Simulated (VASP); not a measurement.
# Au in VASP: further runs, part 2 of 2

VASP 6.6.1. Earlier steps stand in the parts before.

## (4) Single point, PBE

INCAR reads:

```
PREC     = Accurate       # precision mode
ENCUT    = 520            # plane-wave cutoff, eV
EDIFF    = 1E-6           # SCF threshold, eV
ISMEAR   = -1             # smearing method
SIGMA    = 0.05           # smearing width, eV
LREAL    = F              # projectors in reciprocal space
LASPH    = T              # aspherical terms in the spheres
NELM     = 100            # most SCF steps
ALGO     = Normal         # electronic algorithm
ISIF     = 2              # what is computed and relaxed
LWAVE    = F              # write WAVECAR
LCHARG   = T              # write CHGCAR
LDIPOL   = T            
IDIPOL   = 3            
DIPOL    = 0.5 0.5 0.500
GGA      = PE             # functional
LELF     = T              # ELF
LVHAR    = T            
LVACPOTAV= T            
NBANDS   = 42             # bands
```

KPOINTS reads:

```
regular mesh
0
Gamma
  13 13 1
```

POSCAR reads:

```
Au
1.0
    2.9400990585      0.0000000000      0.0000000000
   -1.4700495293      2.5462004743      0.0000000000
    0.0000000000      0.0000000000     28.0029000000
Au
6
Direct
    0.1666666667      0.3333333333      0.2854614980
    0.5000000000      1.0000000000      0.3716595858
    0.8333333333      0.6666666667      0.4570380304
    0.1666666667      0.3333333333      0.5429619659
    0.5000000000      1.0000000000      0.6283404141
    0.8333333333      0.6666666667      0.7145385050
```

Potentials or basis: VASP PAW PBE potentials, release 64 (Au).

Started as:

```bash
cat potpaw_PBE.64/Au/POTCAR > POTCAR
mpirun -np 1 vasp_std > vasp.out
```

OUTCAR:

```text
PREC = Accurate
   ENCUT = 520
   EDIFF = 1E-6
   ISMEAR = -1
   LREAL = F
   LASPH = T
   NELM = 100
   ISIF = 2
   GGA = PE

 ion  position               nearest neighbor table
   1  0.167  0.333  0.285-   2 2.95   2 2.95   2 2.95
   2  0.500  0.000  0.372-   3 2.93   3 2.93   3 2.93   1 2.95   1 2.95   1 2.95
   3  0.833  0.667  0.457-   2 2.93   2 2.93   2 2.93   4 2.94   4 2.94   4 2.94
   4  0.167  0.333  0.543-   5 2.93   5 2.93   5 2.93   3 2.94   3 2.94   3 2.94
   5  0.500  0.000  0.628-   4 2.93   4 2.93   4 2.93   6 2.95   6 2.95   6 2.95
   6  0.833  0.667  0.715-   5 2.95   5 2.95   5 2.95

  LATTYP: Found a hexagonal cell.
 ALAT       =     2.9400990585
 C/A-ratio  =     9.5244750067

  Lattice vectors:

 A1 = (   2.9400990585,   0.0000000000,   0.0000000000)
 A2 = (  -1.4700495293,   2.5462004743,   0.0000000000)
 A3 = (   0.0000000000,   0.0000000000,  28.0029000000)

Analysis of symmetry for initial positions (statically):
=====================================================================
 Subroutine PRICEL returns:
 Original cell was already a primitive cell.

 Routine SETGRP: Setting up the symmetry group for a
 hexagonal supercell.

 Subroutine GETGRP returns: Found 12 space group operations
 (whereof  4 operations were pure point group operations)
 out of a pool of 24 trial point group operations.

The static configuration has the point symmetry C_2h.
 The point group associated with its full space group is D_3d.

Analysis of symmetry for dynamics (positions and initial velocities):
=====================================================================
 Subroutine PRICEL returns:
 Original cell was already a primitive cell.

 Routine SETGRP: Setting up the symmetry group for a
 hexagonal supercell.

 Subroutine GETGRP returns: Found 12 space group operations
 (whereof  4 operations were pure point group operations)
 out of a pool of 24 trial point group operations.

The dynamic configuration has the point symmetry C_2h.
 The point group associated with its full space group is D_3d.

[... 128 lines left out ...]
   LHFCALC =     F    Hartree Fock is set to
   AEXX    =    0.0000 exact exchange contribution
   IVDW    =     0    specifies the selected vdW correction
   LEPSILON=     F    determine dielectric tensor
   LRPA    =     F    only Hartree local field effects (RPA)
 non-spin polarized calculation
  energy-cutoff  :      520.00
  volume of cell :      209.63
 maximum number of plane-waves:      5769
 NGX is ok and might be reduce to    24

 dipolmoment           0.000000      0.000000     -0.000000 electrons x Angstroem

 number of electron      66.0000003 magnetization

 dipolmoment           0.000000      0.000000      0.000001 electrons x Angstroem

 Free energy of the ion-electron system (eV)
  ---------------------------------------------------
  ext. energy  EPLUGINS =         0.00000000
  ---------------------------------------------------
  free energy    TOTEN  =       -18.68108831 eV

  energy without entropy =      -18.66438970  energy(sigma->0) =      -18.67273900

 E-fermi :   1.8415     XC(G=0):  -6.9348

 val. band max:        1.8127742848   @ k =   0.4615   0.0000   0.0000
 cond. band min:       1.8519420509   @ k =   0.1538   0.1538   0.0000
 fundamental gap:      0.0391677661
 Fermi energy:         1.8414633990

 k-point     1 :       0.0000    0.0000    0.0000
  band No.  band energies     occupation
      1      -7.2353      2.00000
      2      -6.5873      2.00000
      3      -5.7640      2.00000
      4      -5.1471      2.00000
      5      -4.7890      2.00000
      6      -4.7570      2.00000
[... 934 lines left out ...]
     41       7.5728      0.00000
     42       8.2085      0.00000

------------------------ aborting loop because EDIFF is reached ----------------------------------------

  FORCE on cell =-STRESS in cart. coord.  units (eV):
  Direction    XX          YY          ZZ          XY          YZ          ZX
  --------------------------------------------------------------------------------------
  -------------------------------------------------------------------------------------
  Total       -2.6477962     -2.6477962     -0.1528638      0.0000000      0.0000000     -0.0000000
  in kB      -20.2366010    -20.2366010     -1.1683087      0.0000000      0.0000000     -0.0000000
  external PRESSURE =     -13.8805036 kB  Pullay stress =       0.0000000 kB

 VOLUME and BASIS-vectors are now :
 -----------------------------------------------------------------------------
  energy-cutoff  :      520.00
  volume of cell :      209.63
      direct lattice vectors                 reciprocal lattice vectors
     2.940099058  0.000000000  0.000000000     0.340124594  0.196371026  0.000000000
    -1.470049529  2.546200474  0.000000000     0.000000000  0.392742052  0.000000000
     0.000000000  0.000000000 28.002900000     0.000000000  0.000000000  0.035710587

 POSITION                                       TOTAL-FORCE (eV/Angst)
 -----------------------------------------------------------------------------------
      0.00000      0.84873      7.99375         0.000000      0.000000      0.005505
      1.47005      0.00000     10.40755        -0.000000      0.000000      0.000636
      1.47005      1.69747     12.79839         0.000000     -0.000000     -0.000499
      0.00000      0.84873     15.20451        -0.000000     -0.000000      0.000499
      1.47005      0.00000     17.59535         0.000000     -0.000000     -0.000636
      1.47005      1.69747     20.00915        -0.000000      0.000000     -0.005505
 -----------------------------------------------------------------------------------
    total drift:                                0.000000     -0.000000      0.000182

  FREE ENERGIE OF THE ION-ELECTRON SYSTEM (eV)
  ---------------------------------------------------
  free  energy   TOTEN  =       -18.6810883079 eV

  energy  without entropy=      -18.6643896967  energy(sigma->0) =      -18.67273900

 vacuum level on the upper side and lower side of the slab         7.064         7.064
```

OSZICAR:

```text
N       E                     dE             d eps       ncg     rms          rms(c)
DAV:   1     0.437789781020E+03    0.43779E+03   -0.31369E+04  1764   0.140E+03
DAV:   2    -0.365113032018E+01   -0.44144E+03   -0.40781E+03  2008   0.292E+02
DAV:   3    -0.199218379067E+02   -0.16271E+02   -0.15906E+02  1934   0.532E+01
DAV:   4    -0.202009354030E+02   -0.27910E+00   -0.27841E+00  2004   0.710E+00
DAV:   5    -0.202067904946E+02   -0.58551E-02   -0.58529E-02  1998   0.106E+00    0.177E+01
DAV:   6    -0.188100647967E+02    0.13967E+01   -0.46639E+00  1904   0.143E+01    0.123E+01
DAV:   7    -0.190418419977E+02   -0.23178E+00   -0.30614E+00  1868   0.181E+01    0.510E+00
DAV:   8    -0.188454174996E+02    0.19642E+00   -0.34493E+00  1834   0.227E+01    0.337E+00
DAV:   9    -0.186806694819E+02    0.16475E+00   -0.68335E-01  1970   0.913E+00    0.425E-01
DAV:  10    -0.186809934886E+02   -0.32401E-03   -0.51574E-02  1852   0.154E+00    0.212E-01
DAV:  11    -0.186810808463E+02   -0.87358E-04   -0.17777E-03  2030   0.280E-01    0.150E-01
DAV:  12    -0.186810070709E+02    0.73775E-04   -0.23758E-04  1932   0.882E-02    0.101E-01
DAV:  13    -0.186810530563E+02   -0.45985E-04   -0.28617E-04  1912   0.126E-01    0.290E-02
DAV:  14    -0.186810634789E+02   -0.10423E-04   -0.86977E-05  1938   0.886E-02    0.114E-02
DAV:  15    -0.186810732333E+02   -0.97544E-05   -0.66258E-06  1860   0.146E-02    0.637E-03
DAV:  16    -0.186810806512E+02   -0.74178E-05   -0.21419E-06  1238   0.124E-02    0.320E-03
DAV:  17    -0.186810873591E+02   -0.67080E-05   -0.96711E-07  1188   0.577E-03    0.151E-03
DAV:  18    -0.186810883079E+02   -0.94879E-06   -0.79500E-08  1154   0.131E-03
   1 F= -.18681088E+02 E0= -.18672739E+02  d E =-.166986E-01
```

It took 2.1 min on 1 thread of Intel Xeon 6975P-C (Granite Rapids), shared host; peak memory 0.4 GiB.

Results:

```yaml
Free_energy: -18.6811 eV
Largest_force: 0.006 eV/Å
Band_gap_on_the_k_mesh: zero (bands 33 and 34 overlap by 4.87 eV)
```

Forces in eV/Å, atoms in the order of the input:
```
Au   0.000  0.000  0.006
Au   0.000  0.000  0.001
Au   0.000  0.000  0.000
Au   0.000  0.000  0.000
Au   0.000  0.000 -0.001
Au   0.000  0.000 -0.006
```

Caveat: spin-orbit coupling is left out, which moves the levels of the heavy elements.

## (5) Single point, PBE

INCAR reads:

```
SYSTEM = Au
  PREC = Accurate
  ENCUT = 520
  EDIFF = 1E-7
  ISMEAR = -1
  SIGMA = 0.05
  LREAL = .False.
  LASPH = .True.
  NELM = 100
  ALGO = Normal
  ISIF = 2
  LWAVE = .False.
  LCHARG = .False.
  GGA = PE
  NBANDS = 42
```

KPOINTS reads:

```
regular mesh
0
Gamma
  13 13 1
  0 0 0
```

POSCAR is that of step 4.

Started as:

```bash
cat potpaw_PBE.64/Au/POTCAR > POTCAR
mpirun -np 1 vasp_std > vasp.out
```

Wall time 2 min (1 thread of Intel Xeon 6975P-C (Granite Rapids), shared host); peak memory 0.4 GiB.

Results (log left out):

```
Free energy            : -18.6811 eV
Largest force          : 0.005 eV/Å
Band gap on the k mesh : zero (bands 33 and 34 overlap by 4.87 eV)
```

Forces on the atoms (eV/Å):
```
Au   0.000  0.000  0.005
Au   0.000  0.000  0.001
Au   0.000  0.000  0.000
Au   0.000  0.000  0.000
Au   0.000  0.000 -0.001
Au   0.000  0.000 -0.005
```

Levels at points of the mesh, in eV from the Fermi level:
```tsv
k point	band 32	band 33	band 34	band 35	band 36	band 37
(0.00, 0.00, 0.00)	-2.02	-2.02	-1.90	-1.90	-0.58	0.17
```

Caveat: there is no dipole correction, which matters where the two faces differ; spin-orbit coupling is left out, which moves the levels of the heavy elements.

## (6) Overview

```csv
cell,dipole correction,gap on the mesh (eV),largest force (eV/Å)
"as given, atomic positions A",yes,none,0.07
"as given, atomic positions B",yes,none,0.01
"as given, atomic positions B",no,none,0.01
```

Alike in all rows: task single point; level PBE; potentials or basis VASP PAW PBE potentials, release 64 (Au); no spin polarisation; k mesh 13 × 13 × 1; cutoff (eV) 520; smearing fermi-dirac 0.05 eV.

Caveats: spin-orbit coupling is left out, which moves the levels of the heavy elements; there is no dipole correction, which matters where the two faces differ (at least some runs).

Total energies depend on the potentials used, so only differences within one code and one set of settings carry meaning.

The gap in the log of VASP goes by the Fermi energy; the results here count the filled bands.